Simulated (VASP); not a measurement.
Na, 1 atom in the cell. It takes space group Im-3m (No. 229, cubic). Conventional cell: a = 2.547 Å, b = 2.547 Å, c = 2.547 Å, α = 90.00°, β = 90.00°, γ = 90.00°. Within 2.9 Å of Na (site symmetry m-3m) lie 14 Na at 2.21 to 2.55 Å. 

| Item | Value |
| --- | --- |
| Program | VASP 6.6.1 |
| Task | single point |
| Functional | PBEsol |
| Potentials or basis | VASP PAW PBE potentials, release 64 (Na_pv) |
| Cutoff | 500 eV |
| k mesh | 22 × 22 × 22 |
| Occupations | gaussian, width 0.1 eV |
| Spin | no spin polarisation |
| Dipole correction | no |
| Further INCAR settings | ALGO = Normal; EDIFF = 1e-06; NBANDS = 10 |

Potentials or basis: VASP PAW PBE potentials, release 64 (Na_pv).

Run with:

```console
$ cat potpaw_PBE.64/Na_pv/POTCAR > POTCAR
$ mpirun -np 1 vasp_std > vasp.out
```

Hardware: 1 thread of Intel Xeon 8481C, on a shared host.

Q: How long does it take, and how much memory?

A: Wall time 9.5 s on 1 thread of Intel Xeon 8481C, on a shared host, peak memory 0.13 GiB. Counts: scf iterations 10, k points 328.
